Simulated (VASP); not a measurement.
# Ta (Pm-3m) in VASP: a series of runs

The runs below take Ta through electric field gradients, with PBE.

Program: VASP 6.6.1. These are calculated values, not measurements. Logs are shortened: lines on timing, memory, paths and dates and some standing lists are left out, and cuts for length are marked.

## (1) The cell of the first run

Symmetry: Pm-3m, No. 221, cubic system. The conventional cell has a = 2.760 Å, b = 2.760 Å, c = 2.760 Å, α = 90.00°, β = 90.00°, γ = 90.00°. Ta (site symmetry m-3m) has 6 Ta at 2.76 Å within 3.6 Å.

## (2) Electric field gradients, PBE (volume scaled by 1.02)

File INCAR:

```
  PREC = Accurate
  ENCUT = 400
  EDIFF = 1E-8
  ISMEAR = -1
  SIGMA = 0.03
  LREAL = False
  LASPH = True
  NELM = 120
  ALGO = Normal
  ISIF = 2
  LWAVE = False
  LCHARG = False
  GGA = PE
  LEFG = True
  NBANDS = 12
  GGA_COMPAT = False
```

File KPOINTS:

```
regular mesh
0
Gamma
  13 13 13
```

File POSCAR:

```
Ta
1.0
    2.7596491006      0.0000000000      0.0000000000
    0.0000000000      2.7596491006      0.0000000000
    0.0000000000      0.0000000000      2.7596491006
Ta
1
Direct
    0.0000000000      0.0000000000      0.0000000000
```

Potentials or basis: VASP PAW PBE potentials, release 64 (Ta_pv).

On the command line:

```bash
> cat potpaw_PBE.64/Ta_pv/POTCAR > POTCAR
> mpirun -np 1 vasp_std > vasp.out
```

OUTCAR:

```text
PREC = Accurate
   ENCUT = 400
   EDIFF = 1E-8
   ISMEAR = -1
   LREAL = False
   LASPH = True
   NELM = 120
   ISIF = 2
   GGA = PE

 ion  position               nearest neighbor table
   1  0.000  0.000  0.000-

  LATTYP: Found a simple cubic cell.
 ALAT       =     2.7596491006

  Lattice vectors:

 A1 = (   2.7596491006,   0.0000000000,   0.0000000000)
 A2 = (   0.0000000000,   2.7596491006,   0.0000000000)
 A3 = (   0.0000000000,   0.0000000000,   2.7596491006)

Analysis of symmetry for initial positions (statically):
=====================================================================
 Subroutine PRICEL returns:
 Original cell was already a primitive cell.

 Routine SETGRP: Setting up the symmetry group for a
 simple cubic supercell.

 Subroutine GETGRP returns: Found 48 space group operations
 (whereof 48 operations were pure point group operations)
 out of a pool of 48 trial point group operations.

The static configuration has the point symmetry O_h .

Analysis of symmetry for dynamics (positions and initial velocities):
=====================================================================
 Subroutine PRICEL returns:
 Original cell was already a primitive cell.

 Routine SETGRP: Setting up the symmetry group for a
 simple cubic supercell.

 Subroutine GETGRP returns: Found 48 space group operations
 (whereof 48 operations were pure point group operations)
 out of a pool of 48 trial point group operations.

The dynamic configuration has the point symmetry O_h .

 Subroutine INISYM returns: Found 48 space group operations
 (whereof 48 operations are pure point group operations),
 and found     1 'primitive' translations

----------------------------------------------------------------------------------------

                                     Primitive cell

  volume of cell :      21.0166

  direct lattice vectors                    reciprocal lattice vectors
     2.759649101  0.000000000  0.000000000     0.362364911  0.000000000  0.000000000
     0.000000000  2.759649101  0.000000000     0.000000000  0.362364911  0.000000000
     0.000000000  0.000000000  2.759649101     0.000000000  0.000000000  0.362364911

[... 116 lines left out ...]
 NGX is ok and might be reduce to    18
   NGX =  9   NGY =  9   NGZ =  9

 number of electron      11.0000006 magnetization

 Free energy of the ion-electron system (eV)
  ---------------------------------------------------
  ext. energy  EPLUGINS =         0.00000000
  ---------------------------------------------------
  free energy    TOTEN  =       -10.69944474 eV

  energy without entropy =      -10.69720990  energy(sigma->0) =      -10.69832732

 E-fermi :   4.2982     XC(G=0): -11.7310

 val. band max:        4.2948103313   @ k =   0.4615   0.0000   0.0000
 cond. band min:       4.3046644205   @ k =   0.2308   0.2308   0.1538
 fundamental gap:      0.0098540893
 Fermi energy:         4.2981568477

 k-point     1 :       0.0000    0.0000    0.0000
  band No.  band energies     occupation
      1     -29.1748      2.00000
      2     -29.1748      2.00000
      3     -29.1748      2.00000
      4      -2.8618      2.00000
      5       1.7911      2.00000
      6       1.7911      2.00000
      7      10.2959      0.00000
      8      10.2959      0.00000
      9      10.2959      0.00000
     10      18.6242      0.00000
     11      18.6242      0.00000
     12      18.6242      0.00000
[... 331 lines left out ...]
 k-point    24 :       0.3846    0.3077    0.0000
  band No.  band energies     occupation
      1     -30.0559      2.00000
      2     -29.8249      2.00000
      3     -29.0227      2.00000
      4       1.2830      2.00000
      5       2.4180      2.00000
      6       6.0735      0.00000
      7       7.4882      0.00000
      8       7.5069      0.00000
      9       8.2165      0.00000
     10      14.2916      0.00000
     11      17.5859      0.00000
     12      18.6390      0.00000

 [... further k-points ...]
[... 5 lines left out ...]
  --------------------------------------------------------------------------------------
  -------------------------------------------------------------------------------------
  Total       -0.3516012     -0.3516012     -0.3516012      0.0000000      0.0000000      0.0000000
  in kB      -26.8039805    -26.8039805    -26.8039805      0.0000000      0.0000000      0.0000000
  external PRESSURE =     -26.8039805 kB  Pullay stress =       0.0000000 kB

 VOLUME and BASIS-vectors are now :
 -----------------------------------------------------------------------------
  energy-cutoff  :      400.00
  volume of cell :       21.02
      direct lattice vectors                 reciprocal lattice vectors
     2.759649101  0.000000000  0.000000000     0.362364911  0.000000000  0.000000000
     0.000000000  2.759649101  0.000000000     0.000000000  0.362364911  0.000000000
     0.000000000  0.000000000  2.759649101     0.000000000  0.000000000  0.362364911

 POSITION                                       TOTAL-FORCE (eV/Angst)
 -----------------------------------------------------------------------------------
      0.00000      0.00000      0.00000         0.000000      0.000000      0.000000
 -----------------------------------------------------------------------------------
    total drift:                               -0.000000      0.000000      0.000000

  FREE ENERGIE OF THE ION-ELECTRON SYSTEM (eV)
  ---------------------------------------------------
  free  energy   TOTEN  =       -10.6994447391 eV

  energy  without entropy=      -10.6972098994  energy(sigma->0) =      -10.69832732

 Electric field gradients (V/A^2)
---------------------------------------------------------------------
 ion       V_xx      V_yy      V_zz      V_xy      V_xz      V_yz
---------------------------------------------------------------------
   1      -0.000     0.000     0.000    -0.000    -0.000    -0.000
---------------------------------------------------------------------

 Electric field gradients after diagonalization (V/A^2)
 (convention: |V_zz| > |V_xx| > |V_yy|)
----------------------------------------------------------------------
 ion       V_xx      V_yy      V_zz     asymmetry (V_yy - V_xx)/ V_zz
----------------------------------------------------------------------
   1       0.000     0.000    -0.000       0.837
----------------------------------------------------------------------

           NMR quadrupolar parameters

 Cq : quadrupolar parameter    Cq=e*Q*V_zz/h
 eta: asymmetry parameters     (V_yy - V_xx)/ V_zz
 Q  : nuclear electric quadrupole moment in mb (millibarn)
----------------------------------------------------------------------
 ion       Cq(MHz)       eta       Q (mb)
----------------------------------------------------------------------
   1      -0.000       0.837       1.000
----------------------------------------------------------------------
```

OSZICAR:

```text
N       E                     dE             d eps       ncg     rms          rms(c)
DAV:   1     0.504953740801E+02    0.50495E+02   -0.53525E+03  2040   0.706E+02
DAV:   2    -0.101534916904E+02   -0.60649E+02   -0.58899E+02  2332   0.208E+02
DAV:   3    -0.110640078618E+02   -0.91052E+00   -0.90558E+00  2360   0.246E+01
DAV:   4    -0.110667098915E+02   -0.27020E-02   -0.27016E-02  2356   0.153E+00
DAV:   5    -0.110667234744E+02   -0.13583E-04   -0.13580E-04  2368   0.986E-02    0.112E+01
DAV:   6    -0.107736553400E+02    0.29307E+00   -0.29989E-01  2460   0.515E+00    0.544E+00
DAV:   7    -0.107002369786E+02    0.73418E-01   -0.24507E-01  2368   0.430E+00    0.475E-01
DAV:   8    -0.106995670427E+02    0.66994E-03   -0.92794E-03  2260   0.792E-01    0.145E-01
DAV:   9    -0.106994531050E+02    0.11394E-03   -0.33838E-04  2408   0.181E-01    0.278E-02
DAV:  10    -0.106994453219E+02    0.77832E-05   -0.75587E-06  2280   0.266E-02    0.393E-03
DAV:  11    -0.106994448916E+02    0.43022E-06   -0.14214E-07  2380   0.363E-03    0.690E-04
DAV:  12    -0.106994447378E+02    0.15389E-06   -0.95921E-09  1936   0.923E-04    0.167E-04
DAV:  13    -0.106994447391E+02   -0.13013E-08   -0.91960E-10  1220   0.325E-04
   1 F= -.10699445E+02 E0= -.10698327E+02  d E =-.223484E-02
```

Run time: 7.2 s. Hardware: 1 thread of Intel Xeon Platinum 8375C at 2.90GHz (Ice Lake), shared host; peak memory 0.12 GiB.

Results:

- Free energy: -10.6994 eV
- Pressure: -2.7 GPa

Caveat: without QUAD_EFG the Cq values of the log hold for a quadrupole moment of 1 mb, not for the nuclei; spin-orbit coupling is left out, which moves the levels of the heavy elements.

## (3) Electric field gradients, PBE (volume scaled by 1.04)

File INCAR:

```
SYSTEM = Ta
PREC = Accurate ; ENCUT = 400
EDIFF = 1E-8 ; ISMEAR = -1
SIGMA = 0.03 ; LREAL = .False.
LASPH = .True. ; NELM = 120
ALGO = Normal ; ISIF = 2
LWAVE = .False. ; LCHARG = .False.
GGA = PE ; LEFG = .True.
NBANDS = 12 ; GGA_COMPAT = .False.
```

File KPOINTS:

```
regular mesh
0
Gamma
  13 13 13
  0 0 0
```

File POSCAR:

```
Ta
1.0
    2.7775694020      0.0000000000      0.0000000000
    0.0000000000      2.7775694020      0.0000000000
    0.0000000000      0.0000000000      2.7775694020
Ta
1
Direct
    0.0000000000      0.0000000000      0.0000000000
```

Potentials or basis: VASP PAW PBE potentials, release 64 (Ta_pv).

On the command line:

```bash
> cat potpaw_PBE.64/Ta_pv/POTCAR > POTCAR
> mpirun -np 1 vasp_std > vasp.out
```

OUTCAR:

```text
SYSTEM = Ta
   PREC = Accurate
   ENCUT = 400
   EDIFF = 1E-8
   ISMEAR = -1
   LREAL = .False.
   LASPH = .True.
   NELM = 120
   ISIF = 2
   GGA = PE

 ion  position               nearest neighbor table
   1  0.000  0.000  0.000-

  LATTYP: Found a simple cubic cell.
 ALAT       =     2.7775694020

  Lattice vectors:

 A1 = (   2.7775694020,   0.0000000000,   0.0000000000)
 A2 = (   0.0000000000,   2.7775694020,   0.0000000000)
 A3 = (   0.0000000000,   0.0000000000,   2.7775694020)

[... 564 lines left out ...]
    total drift:                                0.000000      0.000000      0.000000

  FREE ENERGIE OF THE ION-ELECTRON SYSTEM (eV)
  ---------------------------------------------------
  free  energy   TOTEN  =       -10.6894767235 eV

  energy  without entropy=      -10.6872846326  energy(sigma->0) =      -10.68838068

 Electric field gradients (V/A^2)
---------------------------------------------------------------------
 ion       V_xx      V_yy      V_zz      V_xy      V_xz      V_yz
---------------------------------------------------------------------
   1       0.000     0.000     0.000     0.000    -0.000     0.000
---------------------------------------------------------------------

 Electric field gradients after diagonalization (V/A^2)
 (convention: |V_zz| > |V_xx| > |V_yy|)
----------------------------------------------------------------------
 ion       V_xx      V_yy      V_zz     asymmetry (V_yy - V_xx)/ V_zz
----------------------------------------------------------------------
   1       0.000     0.000     0.000      -0.112
----------------------------------------------------------------------

           NMR quadrupolar parameters

 Cq : quadrupolar parameter    Cq=e*Q*V_zz/h
 eta: asymmetry parameters     (V_yy - V_xx)/ V_zz
 Q  : nuclear electric quadrupole moment in mb (millibarn)
----------------------------------------------------------------------
 ion       Cq(MHz)       eta       Q (mb)
----------------------------------------------------------------------
   1       0.000      -0.112       1.000
----------------------------------------------------------------------
```

OSZICAR:

```text
N       E                     dE             d eps       ncg     rms          rms(c)
DAV:   1     0.515296879446E+02    0.51530E+02   -0.53365E+03  2020   0.698E+02
DAV:   2    -0.101895533764E+02   -0.61719E+02   -0.59877E+02  2300   0.207E+02
DAV:   3    -0.110651831129E+02   -0.87563E+00   -0.87172E+00  2452   0.245E+01
DAV:   4    -0.110680751298E+02   -0.28920E-02   -0.28917E-02  2268   0.158E+00
DAV:   5    -0.110680894999E+02   -0.14370E-04   -0.14370E-04  2444   0.102E-01    0.108E+01
DAV:   6    -0.107648622866E+02    0.30323E+00   -0.31108E-01  2456   0.524E+00    0.522E+00
DAV:   7    -0.106901602341E+02    0.74702E-01   -0.25955E-01  2348   0.436E+00    0.460E-01
DAV:   8    -0.106896117875E+02    0.54845E-03   -0.10040E-02  2308   0.807E-01    0.159E-01
DAV:   9    -0.106894850281E+02    0.12676E-03   -0.39817E-04  2376   0.195E-01    0.285E-02
DAV:  10    -0.106894772520E+02    0.77761E-05   -0.83209E-06  2312   0.268E-02    0.370E-03
DAV:  11    -0.106894768727E+02    0.37936E-06   -0.16578E-07  2392   0.386E-03    0.703E-04
DAV:  12    -0.106894767206E+02    0.15212E-06   -0.90976E-09  1704   0.911E-04    0.153E-04
DAV:  13    -0.106894767235E+02   -0.29349E-08   -0.10212E-09  1308   0.343E-04
   1 F= -.10689477E+02 E0= -.10688381E+02  d E =-.219209E-02
```

stdout:

```text
POSCAR found type information on POSCAR Ta
 POSCAR found :  1 types and       1 ions
 scaLAPACK will be used
 LDA part: xc-table for (Slater+PW92), standard interpolation
 POSCAR, INCAR and KPOINTS ok, starting setup
 FFT: planning ... GRIDC
 FFT: planning ... GRID_SOFT
 FFT: planning ... GRID
 WAVECAR not read
 entering main loop
ion   1
```

Run time: 7.3 s. Hardware: 1 thread of Intel Xeon Platinum 8375C at 2.90GHz (Ice Lake), shared host; peak memory 0.13 GiB.

What came out:

```yaml
Free_energy: -10.6895 eV
Pressure: -5.2 GPa
```

Caveat: without QUAD_EFG the Cq values of the log hold for a quadrupole moment of 1 mb, not for the nuclei; spin-orbit coupling is left out, which moves the levels of the heavy elements.

(Continued in part 2 of 2.)
